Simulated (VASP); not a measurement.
Wanted: the native input for a VASP 6.6.1 run.

```yaml
Task: single point
Functional: PBE
Potentials_or_basis: VASP PAW PBE potentials, release 64 (Ga_d, P)
Cutoff: 520 eV
k_mesh: 6 × 6 × 1
Occupations: gaussian, width 0.1 eV
Spin: no spin polarisation
Dipole_correction: yes
Further_INCAR_settings: ALGO = Normal; EDIFF = 1e-07; NBANDS = 26
```

The structure of GaP lies in POSCAR:

```
GaP
1.0
    3.8962857202      0.0000003141      0.0000000000
   -1.9481431321      3.3742822570      0.0000000000
    0.0000000000      0.0000000000     33.1819385600
Ga P
2 2
Direct
    0.3333333333      0.6666666667      0.2094488793
    0.3333333333      0.6666666667      0.3631517831
    0.0000000000      0.0000000000      0.1977772883
    0.0000000000      0.0000000000      0.3748233741
```

The cell was built from a structure type or drawn by symmetry, and may not be a known phase.

The input as run:

INCAR

```
SYSTEM = GaP
PREC = Accurate
ENCUT = 520
EDIFF = 1E-7
ISMEAR = 0
SIGMA = 0.1
LREAL = .FALSE.
LASPH = .TRUE.
NELM = 60
ALGO = Normal
ISIF = 2
LWAVE = .FALSE.
LCHARG = .TRUE.
LDIPOL = .TRUE.
IDIPOL = 3
DIPOL = 0.5 0.5 0.286
GGA = PE
LELF = .TRUE.
LVHAR = .TRUE.
LVACPOTAV = .TRUE.
NBANDS = 26
```

KPOINTS

```
regular mesh
0
G
  6 6 1
  0 0 0
```

Potentials or basis: VASP PAW PBE potentials, release 64 (Ga_d, P).

The run is started by

```console
$ cat potpaw_PBE.64/Ga_d/POTCAR potpaw_PBE.64/P/POTCAR > POTCAR
$ mpirun -np 1 vasp_std > vasp.out
```

Results of the run:

```yaml
Largest_force: 0.006 eV/Å
Band_gap_on_the_k_mesh: 1.59 eV (least direct gap 1.93 eV)
Ionisation_potential_of_the_upper_face: 5.69 eV
```

It took 4 min on 1 thread of Intel(R) Xeon(R) 6975P-C (Granite Rapids), on a shared host, peak memory 0.49 GiB.
